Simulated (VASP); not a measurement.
Set up this calculation in VASP 6.6.1, as the native input.

```yaml
Task: relaxation of cell and atoms
Functional: r2SCAN
Potentials_or_basis: VASP PAW PBE potentials, release 64 (Cd, S)
Cutoff: 550 eV
k_mesh: 8 × 8 × 8
Occupations: gaussian, width 0.02 eV
Spin: no spin polarisation
Dipole_correction: no
Further_INCAR_settings: ALGO = Normal; EDIFF = 1e-07; IBRION = 2; EDIFFG = -0.002; NSW = 100; ISIF = 3
```

The system is CdS.

```xyz
2
Lattice="0.0000 2.9200 2.9200 2.9200 0.0000 2.9200 2.9200 2.9200 0.0000" Properties=species:S:1:pos:R:3 pbc="T T T"
Cd    0.0000    0.0000    0.0000
S     1.4600    1.4600    1.4600
```

One way to write it, as run:

POSCAR

```
CdS
1.0
    0.0000000000      2.9200000000      2.9200000000
    2.9200000000      0.0000000000      2.9200000000
    2.9200000000      2.9200000000      0.0000000000
Cd S
1 1
Direct
    0.0000000000      0.0000000000      0.0000000000
    0.2500000000      0.2500000000      0.2500000000
```

INCAR.step1

```
  PREC = Accurate
  ENCUT = 550
  ISMEAR = 0
  SIGMA = 0.02
  LREAL = F
  LASPH = T
  NELM = 120
  GGA = PE
  ALGO = Normal
  EDIFF = 1E-5
  LWAVE = T
  LCHARG = F
  GGA_COMPAT = F
  IBRION = 2
  ISIF = 3
  EDIFFG = -0.005
  NELMIN = 4
  NSW = 100
```

INCAR.step2

```
  PREC = Accurate
  ENCUT = 550
  EDIFF = 1E-7
  ISMEAR = 0
  SIGMA = 0.02
  LREAL = F
  LASPH = T
  NELM = 120
  ALGO = Normal
  ISIF = 3
  LWAVE = F
  LCHARG = F
  METAGGA = R2SCAN
  LMIXTAU = T
  IBRION = 2
  NSW = 100
  EDIFFG = -0.002
  ISTART = 1
  GGA_COMPAT = F
  NELMIN = 4
```

KPOINTS

```
Automatic mesh
0
Gamma
  8 8 8
```

Potentials or basis: VASP PAW PBE potentials, release 64 (Cd, S).

The run is started by

```sh
$ cat potpaw_PBE.64/Cd/POTCAR potpaw_PBE.64/S/POTCAR > POTCAR
$ cp INCAR.step1 INCAR
$ mpirun -np 1 vasp_std > vasp.out
$ cp INCAR.step2 INCAR
$ mpirun -np 1 vasp_std > vasp.out
```

Results of the run:

| Property | Result |
| --- | --- |
| Relaxed volume | 25.50 Å³/atom |
| Relaxed cell | a = 4.163 Å, b = 4.163 Å, c = 4.163 Å, α = 60.00°, β = 60.00°, γ = 60.00° |
| Space group after relaxing (to 0.1 Å) | F-43m (No. 216) |
| Energy gained by relaxing | 2.9 meV/atom |
| Ionic steps | 3 |
| Pressure after relaxing | 0.0 GPa |
| Band gap on the k mesh | 1.53 eV |

Caveat: the PAW data sets were made with another functional, which shifts forces and pressure a little.

Wall time 2.5 min on 1 thread of Intel Xeon 8481C, on a shared host, peak memory 0.21 GiB.
